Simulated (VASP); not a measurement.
# Ti (P6_3/mmc) in VASP: single point with PBEsol

Aim: the single point of Ti with PBEsol.

All numbers are computed with VASP 6.6.1; they aren't measurements. Logs are shortened: lines on timing, memory, paths and dates and some standing lists are left out, and cuts for length are marked.

**1. The cell of the first run**

The structure is hexagonal, space group P6_3/mmc (No. 194). The conventional cell has a = 2.901 Å, b = 2.901 Å, c = 4.589 Å, α = 90.00°, β = 90.00°, γ = 120.00°. Within 3.7 Å of Ti (site symmetry -6m2) lie 12 Ti at 2.84 to 2.90 Å.

**2. Single point, PBEsol**

The input, INCAR:

```
PREC = Accurate
ENCUT = 500
EDIFF = 1E-6
ISMEAR = 0
SIGMA = 0.1
LREAL = False
LASPH = True
NELM = 120
ALGO = Normal
ISIF = 2
LWAVE = False
LCHARG = False
GGA = PS
NBANDS = 19
GGA_COMPAT = False
```

The input, KPOINTS:

```
regular mesh
0
Gamma
  21 21 12
```

The input, POSCAR:

```
Ti
1.0
    2.9011102185      0.0000000000      0.0000000000
   -1.4505551092      2.5124351484      0.0000000000
    0.0000000000      0.0000000000      4.5887596013
Ti
2
Direct
    0.3333333333      0.6666666667      0.2500000000
    0.6666666667      0.3333333333      0.7500000000
```

Potentials or basis: VASP PAW PBE potentials, release 64 (Ti_sv).

Started as:

```
$ cat potpaw_PBE.64/Ti_sv/POTCAR > POTCAR
$ mpirun -np 1 vasp_std > vasp.out
```

OUTCAR:

```text
PREC = Accurate
   ENCUT = 500
   EDIFF = 1E-6
   ISMEAR = 0
   LREAL = False
   LASPH = True
   NELM = 120
   ISIF = 2
   GGA = PS

 ion  position               nearest neighbor table
   1  0.333  0.667  0.250-   2 2.84   2 2.84   2 2.84   2 2.84   2 2.84   2 2.84
   2  0.667  0.333  0.750-   1 2.84   1 2.84   1 2.84   1 2.84   1 2.84   1 2.84

  LATTYP: Found a hexagonal cell.
 ALAT       =     2.9011102185
 C/A-ratio  =     1.5817253588

  Lattice vectors:

 A1 = (   2.9011102185,   0.0000000000,   0.0000000000)
 A2 = (  -1.4505551092,   2.5124351484,   0.0000000000)
 A3 = (   0.0000000000,   0.0000000000,   4.5887596013)

Analysis of symmetry for initial positions (statically):
=====================================================================
 Subroutine PRICEL returns:
 Original cell was already a primitive cell.

 Routine SETGRP: Setting up the symmetry group for a
 hexagonal supercell.

 Subroutine GETGRP returns: Found 24 space group operations
 (whereof 12 operations were pure point group operations)
 out of a pool of 24 trial point group operations.

The static configuration has the point symmetry D_3d.
 The point group associated with its full space group is D_6h.

Analysis of symmetry for dynamics (positions and initial velocities):
=====================================================================
 Subroutine PRICEL returns:
 Original cell was already a primitive cell.

 Routine SETGRP: Setting up the symmetry group for a
 hexagonal supercell.

 Subroutine GETGRP returns: Found 24 space group operations
 (whereof 12 operations were pure point group operations)
 out of a pool of 24 trial point group operations.

The dynamic configuration has the point symmetry D_3d.
 The point group associated with its full space group is D_6h.

 Subroutine INISYM returns: Found 24 space group operations
 (whereof 12 operations are pure point group operations),
 and found     1 'primitive' translations

----------------------------------------------------------------------------------------

                                     Primitive cell

  volume of cell :      33.4468

  direct lattice vectors                    reciprocal lattice vectors
     2.901110218  0.000000000  0.000000000     0.344695625  0.199010112  0.000000000
[... 80 lines left out ...]
   ISPIN  =      1    spin polarized calculation?
   LNONCOLLINEAR =      F non collinear calculations
   LSORBIT =      F    spin-orbit coupling
   LASPH  =      T    aspherical Exc in radial PAW
   ENCUT  =  500.0 eV  36.75 Ry    6.06 a.u.   5.29  5.29  8.37*2*pi/ulx,y,z
   NELM   =    120;   NELMIN=  2; NELMDL= -5     # of ELM steps
   EDIFF  = 0.1E-05   stopping-criterion for ELM
   LREAL  =      F    real-space projection
   EDIFFG = 0.1E-04   stopping-criterion for IOM
   NSW    =      0    number of steps for IOM
   IBRION =     -1    ionic relax: 0-MD 1-quasi-New 2-CG
   NFREE  =      0    steps in history (QN), initial steepest desc. (CG)
   ISIF   =      2    stress and relaxation
   ISYM   =      2    0-nonsym 1-usesym 2-fastsym
   POTIM  = 0.5000    time-step for ionic-motion
   TEBEG  =    0.0;   TEEND  =   0.0 temperature during run
   PSTRESS=    0.0 pullay stress
   NELECT =      24.0000    total number of electrons
   NUPDOWN=      -1.0000    fix difference up-down
   EMIN   =  10.00;   EMAX   =-10.00  energy-range for DOS
   EFERMI =   0.00;   METHOD = LEGACY
   ISMEAR =     0;   SIGMA  =   0.10  broadening in eV -4-tet -1-fermi 0-gaus
   EFERMI_NEDOS =   21; number of points for ismear=-14 and -15
   IALGO  =     38    algorithm
   IMIX   =      4    mixing-type and parameters
     AMIX     =   0.40;   BMIX     =  1.00
     AMIX_MAG =   1.60;   BMIX_MAG =  1.00
  volume/ion in A,a.u.               =      16.72       112.86
  Fermi-wavevector in a.u.,A,eV,Ry     =   1.465639  2.769657 29.226657  2.148099
  Thomas-Fermi vector in A             =   2.581472
   LORBIT       =      0    0 simple, 1 ext, 2 COOP (PROOUT), +10 PAW based schemes
   GGA     = PS    functional components
   LHFCALC =     F    Hartree Fock is set to
   AEXX    =    0.0000 exact exchange contribution
   IVDW    =     0    specifies the selected vdW correction
   LEPSILON=     F    determine dielectric tensor
   LRPA    =     F    only Hartree local field effects (RPA)
 non-spin polarized calculation
 Gauss-broadening in eV      SIGMA  =   0.10
  energy-cutoff  :      500.00
  volume of cell :       33.45
 maximum number of plane-waves:       862
 NGX is ok and might be reduce to    24

 number of electron      23.9999998 magnetization

 Free energy of the ion-electron system (eV)
  ---------------------------------------------------
  ext. energy  EPLUGINS =         0.00000000
  ---------------------------------------------------
  free energy    TOTEN  =       -16.68356429 eV

  energy without entropy =      -16.67388355  energy(sigma->0) =      -16.67872392

 E-fermi :   8.6233     XC(G=0): -11.8174

 val. band max:        8.6190838640   @ k =   0.3333   0.2381   0.4167
 cond. band min:       8.6292702803   @ k =   0.3810   0.1905   0.5000
 fundamental gap:      0.0101864163
 Fermi energy:         8.6233095478

 k-point     1 :       0.0000    0.0000    0.0000
  band No.  band energies     occupation
      1     -47.9531      2.00000
      2     -47.7896      2.00000
      3     -24.6938      2.00000
      4     -23.9596      2.00000
      5     -23.9596      2.00000
      6     -23.8798      2.00000
[... 505 lines left out ...]
      6     -24.0240      2.00000
[... 11 lines left out ...]
     18      11.1430      0.00000
     19      12.1838      0.00000

 [... further k-points ...]

------------------------ aborting loop because EDIFF is reached ----------------------------------------

  FORCE on cell =-STRESS in cart. coord.  units (eV):
  Direction    XX          YY          ZZ          XY          YZ          ZX
  --------------------------------------------------------------------------------------
  -------------------------------------------------------------------------------------
  Total       -0.0633726     -0.0633726     -0.0638089     -0.0000000      0.0000000      0.0000000
  in kB       -3.0356932     -3.0356932     -3.0565894     -0.0000000      0.0000000      0.0000000
  external PRESSURE =      -3.0426586 kB  Pullay stress =       0.0000000 kB

 VOLUME and BASIS-vectors are now :
 -----------------------------------------------------------------------------
  energy-cutoff  :      500.00
  volume of cell :       33.45
      direct lattice vectors                 reciprocal lattice vectors
     2.901110218  0.000000000  0.000000000     0.344695625  0.199010112  0.000000000
    -1.450555109  2.512435148  0.000000000     0.000000000  0.398020224  0.000000000
     0.000000000  0.000000000  4.588759601     0.000000000  0.000000000  0.217923815

 POSITION                                       TOTAL-FORCE (eV/Angst)
 -----------------------------------------------------------------------------------
     -0.00000      1.67496      1.14719        -0.000000      0.000000      0.000000
      1.45056      0.83748      3.44157         0.000000      0.000000      0.000000
 -----------------------------------------------------------------------------------
    total drift:                               -0.000000      0.000000     -0.000000

  FREE ENERGIE OF THE ION-ELECTRON SYSTEM (eV)
  ---------------------------------------------------
  free  energy   TOTEN  =       -16.6835642865 eV

  energy  without entropy=      -16.6738835483  energy(sigma->0) =      -16.67872392
```

OSZICAR:

```text
N       E                     dE             d eps       ncg     rms          rms(c)
DAV:   1     0.256561242421E+03    0.25656E+03   -0.12816E+04 12808   0.155E+03
DAV:   2     0.109495812701E+02   -0.24561E+03   -0.24159E+03 13144   0.434E+02
DAV:   3    -0.176959931268E+02   -0.28646E+02   -0.28315E+02 23633   0.122E+02
DAV:   4    -0.188687249604E+02   -0.11727E+01   -0.11705E+01 14699   0.254E+01
DAV:   5    -0.189207680666E+02   -0.52043E-01   -0.52035E-01 18716   0.394E+00    0.129E+01
DAV:   6    -0.166918709473E+02    0.22289E+01   -0.77542E+00 14910   0.283E+01    0.319E+00
DAV:   7    -0.166642005486E+02    0.27670E-01   -0.80419E-01 19293   0.654E+00    0.212E+00
DAV:   8    -0.166917781454E+02   -0.27578E-01   -0.22015E-01 13906   0.548E+00    0.761E-01
DAV:   9    -0.166829870430E+02    0.87911E-02   -0.48671E-02 14347   0.229E+00    0.772E-02
DAV:  10    -0.166835317584E+02   -0.54472E-03   -0.38068E-03 18521   0.352E-01    0.897E-02
DAV:  11    -0.166835745647E+02   -0.42806E-04   -0.13064E-04 15631   0.818E-02    0.450E-02
DAV:  12    -0.166835644111E+02    0.10154E-04   -0.48150E-05 13809   0.628E-02    0.358E-03
DAV:  13    -0.166835642865E+02    0.12466E-06   -0.15012E-06  9993   0.106E-02
   1 F= -.16683564E+02 E0= -.16678724E+02  d E =-.968074E-02
```

stdout:

```text
POSCAR found type information on POSCAR Ti
 POSCAR found :  1 types and       2 ions
 scaLAPACK will be used
 -----------------------------------------------------------------------------
|                                                                             |
|                                                                             |
|     You enforced a specific xc type in the INCAR file but a different       |
|     I HOPE YOU KNOW WHAT YOU ARE DOING!                                     |
|                                                                             |
 -----------------------------------------------------------------------------

 LDA part: xc-table for (Slater+PW92), standard interpolation
 POSCAR, INCAR and KPOINTS ok, starting setup
 FFT: planning ... GRIDC
 FFT: planning ... GRID_SOFT
 FFT: planning ... GRID
 WAVECAR not read
 entering main loop
```

It took 100 s on 1 thread of Intel Xeon (Emerald Rapids), shared host; peak memory 0.28 GiB.

What came out:

| Property | Result |
| --- | --- |
| Free energy | -16.6836 eV |
| Pressure | -0.3 GPa |
| Band gap on the k mesh | zero (bands 12 and 13 overlap by 1.10 eV) |

Levels at points of the mesh, in eV from the Fermi level:
| k point | band 10 | band 11 | band 12 | band 13 | band 14 | band 15 |
| --- | --- | --- | --- | --- | --- | --- |
| (0.00, 0.00, 0.00) | -2.80 | 0.78 | 0.78 | 0.89 | 0.92 | 1.31 |
| (0.00, 0.00, 0.50) | -4.40 | 0.08 | 0.08 | 0.68 | 0.68 | 0.68 |

Caveat: the PAW data sets were made with another functional, which shifts forces and pressure a little.
